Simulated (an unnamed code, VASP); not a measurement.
## Two plane-wave programs on Ti2C

Contents of POSCAR:

```
Ti2C
1.0
    3.0764601000      0.0000000000      0.0000000000
    0.0000000000      4.2747511000      0.0000000000
    0.0000000000      0.0000000000      6.0594261000
Ti C
4 2
Direct
    0.0000000000      0.5000000000      0.6321340000
    0.0000000000      0.5000000000      0.1074390000
    0.5000000000      0.0000000000      0.3678660000
    0.5000000000      0.0000000000      0.8925610000
    0.5000000000      0.5000000000      0.8627160000
    0.0000000000      0.0000000000      0.1372840000
```

Contents of INCAR.step1:

```
SYSTEM = Ti2C
ALGO     = Normal         ! electronic algorithm
EDIFF    = 1E-4           ! SCF threshold, eV
ENCUT    = 520            ! plane-wave cutoff, eV
GGA      = PE             ! functional
ISMEAR   = 0              ! smearing method
LASPH    = .True.         ! aspherical terms in the spheres
LCHARG   = .False.        ! write CHGCAR
LREAL    = .False.        ! projectors in reciprocal space
LWAVE    = .True.         ! write WAVECAR
NBANDS   = 37             ! bands
NELM     = 100            ! most SCF steps
PREC     = Accurate       ! precision mode
SIGMA    = 0.1            ! smearing width, eV
```

File INCAR.step2:

```
SYSTEM = Ti2C
ALGO     = Normal         ! electronic algorithm
EDIFF    = 1E-7           ! SCF threshold, eV
ENCUT    = 520            ! plane-wave cutoff, eV
ISIF     = 2              ! what is computed and relaxed
ISMEAR   = 0              ! smearing method
ISTART   = 1            
LASPH    = .True.         ! aspherical terms in the spheres
LCHARG   = .True.         ! write CHGCAR
LELF     = .True.         ! ELF
LMIXTAU  = .True.       
LREAL    = .False.        ! projectors in reciprocal space
LVHAR    = .True.       
LWAVE    = .False.        ! write WAVECAR
METAGGA  = R2SCAN         ! meta-GGA
NBANDS   = 37             ! bands
NELM     = 100            ! most SCF steps
PREC     = Accurate       ! precision mode
SIGMA    = 0.1            ! smearing width, eV
```

File KPOINTS:

```
k-points
0
Gamma
  12 10 6
  0 0 0
```

Input for the unnamed code:

```yaml
crystal:
  lattice:
    - [3.0764601, 0.0, 0.0]
    - [0.0, 4.2747511, 0.0]
    - [0.0, 0.0, 6.0594261]
  atoms:
    - { symbol: Ti, position: [0.0, 0.5, 0.632134] }
    - { symbol: Ti, position: [0.0, 0.5, 0.107439] }
    - { symbol: Ti, position: [0.5, 0.0, 0.367866] }
    - { symbol: Ti, position: [0.5, 0.0, 0.892561] }
    - { symbol: C, position: [0.5, 0.5, 0.862716] }
    - { symbol: C, position: [0.0, 0.0, 0.137284] }
basis:
  ecutwfc: 500
kpoints:
  mp_grid: { grid: [12, 10, 6] }
  band_path:
    path:
      - [[0.0, 0.0, 0.0], [0.5, 0.0, 0.0], [0.5, 0.5, 0.0], [0.0, 0.5, 0.0], [0.0, 0.0, 0.0], [0.0, 0.0, 0.5], [0.5, 0.0, 0.5], [0.5, 0.5, 0.5], [0.0, 0.5, 0.5], [0.0, 0.0, 0.5]]
      - [[0.5, 0.0, 0.0], [0.5, 0.0, 0.5]]
      - [[0.0, 0.5, 0.0], [0.0, 0.5, 0.5]]
      - [[0.5, 0.5, 0.0], [0.5, 0.5, 0.5]]
    npoints: 14
hamiltonian:
  xc: r2scan
scf:
  occupations: { method: gaussian, width: 0.1 }
  n_extra_bands: 15
output:
  forces: true
  stress: true
  eigenvalues: true
  populations: true
  dos: { projected: true, de: 0.02, nscf_kmesh: { grid: [15, 12, 8] } }
  bader: true
  write_density: true
  write_potential: true
  elf: true
  volumetric_format: npy
```

Alike in both runs: task single point; functional r2SCAN; k mesh 12 × 10 × 6; occupations gaussian, width 0.1 eV; no spin polarisation.

```csv
,VASP,unnamed code
version,VASP 6.6.1,unnamed code
potentials or method,"VASP PAW PBE potentials, release 64 (Ti_sv, C)","scalar-relativistic, plane waves, PAW"
plane-wave cutoff (eV),520,500
valence electrons in the cell,56,56
```

The unnamed code gave:

```
gap on the k mesh at the Fermi level (eV)                     : none
pressure (GPa)                                                : -1.1
traceless stress, the component that is largest in VASP (GPa) : -0.11
rms of the force components (eV/Å)                            : 0.034
```

Problem. Which values does VASP return?

Solution. gap on the k mesh at the Fermi level (eV): none; pressure (GPa): -0.4; traceless stress, the component that is largest in VASP (GPa): -0.30; rms of the force components (eV/Å): 0.011.

VASP's potentials were made for PBE, not for r2SCAN. Atom by atom the forces differ by 0.033 eV/Å (rms over components). A gap of «none» marks a metal or a gap that the smearing closes. With one functional, cell and mesh, what is left measures potentials, basis and numerics.

Run times:

- unnamed code: 46 s of wall time on 4 threads of an Arm Neoverse V2, started by `dft run input.yaml --threads 4 --pin off --max-ram 8192MiB --backend cpu --events-out ev --progress --plain --runs-dir out`.

Each run was timed once on a shared host, so it is rough. A run may also have computed things that aren't shown. The unnamed code was a development build.
